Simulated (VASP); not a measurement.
# Be (P6_3/mmc) in VASP: a series of runs, part 2 of 2

VASP 6.6.1. The steps go on from the part before.

## Step 6: Single point, LDA, non-collinear spin, zero start, spin-orbit coupling

Contents of INCAR:

```
PREC = Accurate
ENCUT = 600
EDIFF = 1E-6
ISMEAR = -1
SIGMA = 0.1
LREAL = F
LASPH = T
NELM = 200
ALGO = Normal
ISIF = 2
LWAVE = F
LCHARG = F
LNONCOLLINEAR = T
MAGMOM = 0 0 0 0 0 0
LORBIT = 11
LSORBIT = T
GGA_COMPAT = F
LORBMOM = T
GGA = CA
NBANDS = 16
```

Contents of KPOINTS:

```
regular mesh
0
Gamma
  16 16 9
```

Contents of POSCAR:

```
Be
1.0
    2.2295160349      0.0000000000      0.0000000000
   -1.1147580175      1.9308175244      0.0000000000
    0.0000000000      0.0000000000      3.5083258358
Be
2
Direct
    0.3333333333      0.6666666667      0.2500000000
    0.6666666667      0.3333333333      0.7500000000
```

Potentials or basis: VASP PAW LDA potentials, release 64 (Be).

Run with:

```sh
cat potpaw_LDA.64/Be/POTCAR > POTCAR
mpirun -np 1 vasp_ncl > vasp.out
```

It took 42 s on 1 thread of Intel Xeon (Emerald Rapids), shared host; peak memory 0.18 GiB.

Results (log left out):

- Free energy: -8.4255 eV
- Pressure: 0.4 GPa
- Net moment: 0.00 μB per cell
- Valence electrons inside the program's atomic spheres: Be 1.22

Moments on the atoms (μB; x, y, z):
```
Be  0.00 0.00 0.00
Be  0.00 0.00 0.00
```

## Step 7: Single point, LDA

Contents of INCAR:

```
SYSTEM = Be
PREC     = Accurate       ! precision mode
ENCUT    = 600            ! plane-wave cutoff, eV
EDIFF    = 1E-6           ! SCF threshold, eV
ISMEAR   = -1             ! smearing method
SIGMA    = 0.1            ! smearing width, eV
LREAL    = .False.        ! projectors in reciprocal space
LASPH    = .True.         ! aspherical terms in the spheres
NELM     = 120            ! most SCF steps
ALGO     = Normal         ! electronic algorithm
ISIF     = 2              ! what is computed and relaxed
LWAVE    = .False.        ! write WAVECAR
LCHARG   = .False.        ! write CHGCAR
GGA      = CA             ! functional
NBANDS   = 9              ! bands
GGA_COMPAT= .False.
```

Contents of KPOINTS:

```
regular mesh
0
Gamma
  26 26 15
  0 0 0
```

Contents of POSCAR:

```
Be
1.0
    2.2292595426      0.0000000000      0.0000000000
   -1.1146297713      1.9305953955      0.0000000000
    0.0000000000      0.0000000000      3.5079645475
Be
2
Direct
    0.3333333333      0.6666666667      0.2500000000
    0.6666666667      0.3333333333      0.7500000000
```

Potentials or basis: VASP PAW LDA potentials, release 64 (Be).

Run with:

```sh
cat potpaw_LDA.64/Be/POTCAR > POTCAR
mpirun -np 1 vasp_std > vasp.out
```

OUTCAR:

```text
SYSTEM = Be
   PREC = Accurate
   ENCUT = 600
   EDIFF = 1E-6
   ISMEAR = -1
   LREAL = .False.
   LASPH = .True.
   NELM = 120
   ISIF = 2
   GGA = CA

 ion  position               nearest neighbor table
   1  0.333  0.667  0.250-   2 2.18   2 2.18   2 2.18   2 2.18   2 2.18   2 2.18
   2  0.667  0.333  0.750-   1 2.18   1 2.18   1 2.18   1 2.18   1 2.18   1 2.18

  LATTYP: Found a hexagonal cell.
 ALAT       =     2.2292595426
 C/A-ratio  =     1.5736007766

  Lattice vectors:

 A1 = (   2.2292595426,   0.0000000000,   0.0000000000)
 A2 = (  -1.1146297713,   1.9305953955,   0.0000000000)
 A3 = (   0.0000000000,   0.0000000000,   3.5079645475)

Analysis of symmetry for initial positions (statically):
=====================================================================
 Subroutine PRICEL returns:
 Original cell was already a primitive cell.

 Routine SETGRP: Setting up the symmetry group for a
 hexagonal supercell.

 Subroutine GETGRP returns: Found 24 space group operations
 (whereof 12 operations were pure point group operations)
 out of a pool of 24 trial point group operations.

The static configuration has the point symmetry D_3d.
 The point group associated with its full space group is D_6h.

Analysis of symmetry for dynamics (positions and initial velocities):
=====================================================================
 Subroutine PRICEL returns:
 Original cell was already a primitive cell.

 Routine SETGRP: Setting up the symmetry group for a
 hexagonal supercell.

 Subroutine GETGRP returns: Found 24 space group operations
 (whereof 12 operations were pure point group operations)
 out of a pool of 24 trial point group operations.

[... 114 lines left out ...]
   EMIN   =  10.00;   EMAX   =-10.00  energy-range for DOS
   EFERMI =   0.00;   METHOD = LEGACY
   ISMEAR =    -1;   SIGMA  =   0.10  broadening in eV -4-tet -1-fermi 0-gaus
   EFERMI_NEDOS =   21; number of points for ismear=-14 and -15
   IALGO  =     38    algorithm
   IMIX   =      4    mixing-type and parameters
     AMIX     =   0.40;   BMIX     =  1.00
     AMIX_MAG =   1.60;   BMIX_MAG =  1.00
  volume/ion in A,a.u.               =       7.55        50.94
  Fermi-wavevector in a.u.,A,eV,Ry     =   1.051459  1.986970 15.042147  1.105567
  Thomas-Fermi vector in A             =   2.186503
   LORBIT       =      0    0 simple, 1 ext, 2 COOP (PROOUT), +10 PAW based schemes
   GGA     = CA    functional components
   LHFCALC =     F    Hartree Fock is set to
   AEXX    =    0.0000 exact exchange contribution
   IVDW    =     0    specifies the selected vdW correction
   LEPSILON=     F    determine dielectric tensor
   LRPA    =     F    only Hartree local field effects (RPA)
 non-spin polarized calculation
  energy-cutoff  :      600.00
  volume of cell :       15.10
 maximum number of plane-waves:       530
 NGX is ok and might be reduce to    18

 number of electron       4.0000000 magnetization

 Free energy of the ion-electron system (eV)
  ---------------------------------------------------
  ext. energy  EPLUGINS =         0.00000000
  ---------------------------------------------------
  free energy    TOTEN  =        -8.42342491 eV

  energy without entropy =       -8.42050266  energy(sigma->0) =       -8.42196378

 E-fermi :   7.1864     XC(G=0): -10.7744

 val. band max:        7.1261801914   @ k =   0.3462   0.0000   0.0000
 cond. band min:       7.2658165575   @ k =   0.3077   0.1154   0.0000
 fundamental gap:      0.1396363661
 Fermi energy:         7.1863511554

 k-point     1 :       0.0000    0.0000    0.0000
  band No.  band energies     occupation
      1      -4.3007      2.00000
      2       2.5490      2.00000
      3       8.5525      0.00000
      4      23.4535      0.00000
      5      23.4535      0.00000
      6      26.3847      0.00000
      7      26.3847      0.00000
      8      28.5064      0.00000
      9      35.1484      0.00000
[... 265 lines left out ...]
 k-point    24 :       0.3846    0.0385    0.0000
  band No.  band energies     occupation
      1       0.3677      2.00000
      2       5.9907      1.99999
      3       8.7416      0.00000
      4      13.6895      0.00000
      5      16.5470      0.00000
      6      16.6103      0.00000
      7      19.6042      0.00000
      8      24.6350      0.00000
      9      27.8795      0.00000

 [... further k-points ...]
[... 5 lines left out ...]
  --------------------------------------------------------------------------------------
  -------------------------------------------------------------------------------------
  Total        0.0053333      0.0053333      0.1216713     -0.0000000     -0.0000000      0.0000000
  in kB        0.5659758      0.5659758     12.9119483     -0.0000000     -0.0000000      0.0000000
  external PRESSURE =       4.6812999 kB  Pullay stress =       0.0000000 kB

 VOLUME and BASIS-vectors are now :
 -----------------------------------------------------------------------------
  energy-cutoff  :      600.00
  volume of cell :       15.10
      direct lattice vectors                 reciprocal lattice vectors
     2.229259543  0.000000000  0.000000000     0.448579441  0.258987461  0.000000000
    -1.114629771  1.930595395  0.000000000     0.000000000  0.517974922  0.000000000
     0.000000000  0.000000000  3.507964547     0.000000000  0.000000000  0.285065595

 POSITION                                       TOTAL-FORCE (eV/Angst)
 -----------------------------------------------------------------------------------
     -0.00000      1.28706      0.87699         0.000000      0.000000      0.000000
      1.11463      0.64353      2.63097        -0.000000     -0.000000      0.000000
 -----------------------------------------------------------------------------------
    total drift:                                0.000000     -0.000000      0.000000

  FREE ENERGIE OF THE ION-ELECTRON SYSTEM (eV)
  ---------------------------------------------------
  free  energy   TOTEN  =        -8.4234249063 eV

  energy  without entropy=       -8.4205026625  energy(sigma->0) =       -8.42196378
```

Wall time 43 s (1 thread of Intel Xeon 8481C, shared host); peak memory 0.18 GiB.

Results:

```yaml
Free_energy: -8.4234 eV
Pressure: 0.5 GPa
Band_gap_on_the_k_mesh: zero (bands 2 and 3 overlap by 1.72 eV)
```

Levels at points of the mesh, in eV from the Fermi level:
| k point | band 1 | band 2 | band 3 | band 4 | band 5 |
| --- | --- | --- | --- | --- | --- |
| (0.00, 0.00, 0.00) | -11.49 | -4.64 | 1.37 | 16.27 | 16.27 |
| (0.50, 0.00, 0.00) | -5.19 | -3.16 | 3.65 | 6.64 | 7.04 |

## Step 8: Summary

```csv
task,spin,cell,k mesh,gap on the mesh (eV),pressure (GPa)
single point,off,"a = 2.229, b = 2.229, c = 3.508 Å, angles 90.0, 90.0, 120.0°, 2 atoms",16 × 16 × 9,none,0.5
relaxation of cell and atoms,off,"relaxed from a = 2.287, b = 2.287, c = 3.583 Å, angles 90.0, 90.0, 120.0°, 2 atoms",16 × 16 × 9,none,0.2
single point,off,"a = 2.230, b = 2.230, c = 3.508 Å, angles 90.0, 90.0, 120.0°, 2 atoms",16 × 16 × 9,none,0.4
single point,"non-collinear, zero start, SOC","a = 2.230, b = 2.230, c = 3.508 Å, angles 90.0, 90.0, 120.0°, 2 atoms",16 × 16 × 9,-,0.4
single point,off,"a = 2.229, b = 2.229, c = 3.508 Å, angles 90.0, 90.0, 120.0°, 2 atoms",26 × 26 × 15,none,0.5
```

Alike in all rows: level LDA; potentials or basis VASP PAW LDA potentials, release 64 (Be); cutoff (eV) 600; smearing fermi-dirac 0.1 eV.

Total energies depend on the potentials used, so only differences within one code and one set of settings carry meaning.

The gap in the log of VASP goes by the Fermi energy; the results here count the filled bands.